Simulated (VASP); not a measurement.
Write the native input for VASP 6.6.1 that does the following.

```
Task                   : single point
Functional             : PBE
Potentials or basis    : VASP PAW PBE potentials, release 64 (Li_sv, H)
Cutoff                 : 750 eV
k mesh                 : 12 × 12 × 12
Occupations            : gaussian, width 0.01 eV
Spin                   : no spin polarisation
Dipole correction      : no
Further INCAR settings : ALGO = Normal; EDIFF = 1e-06; NBANDS = 9
```

The structure of LiH lies in POSCAR:

```
LiH
1.0
    0.0000000000      2.0032112749      2.0032112749
    2.0032112749      0.0000000000      2.0032112749
    2.0032112749      2.0032112749      0.0000000000
Li H
1 1
Direct
    0.0000000000      0.0000000000      0.0000000000
    0.5000000000      0.5000000000      0.5000000000
```

These files were run (other wordings do the same):

INCAR

```
  PREC = Accurate
  ENCUT = 750
  EDIFF = 1E-6
  ISMEAR = 0
  SIGMA = 0.01
  LREAL = False
  LASPH = True
  NELM = 120
  ALGO = Normal
  ISIF = 2
  LWAVE = False
  LCHARG = True
  GGA = PE
  LELF = True
  LVHAR = True
  NBANDS = 9
  GGA_COMPAT = False
```

KPOINTS

```
Automatic mesh
0
Gamma
  12 12 12
```

Potentials or basis: VASP PAW PBE potentials, release 64 (Li_sv, H).

Command:

```console
$ cat potpaw_PBE.64/Li_sv/POTCAR potpaw_PBE.64/H/POTCAR > POTCAR
$ mpirun -np 1 vasp_std > vasp.out
```

Results of the run:

```
Pressure               : -0.2 GPa
Band gap on the k mesh : 2.98 eV
```

It took 17 s on 1 thread of Intel(R) Xeon(R) Processor (Emerald Rapids), with other jobs on the host, peak memory 0.16 GiB.
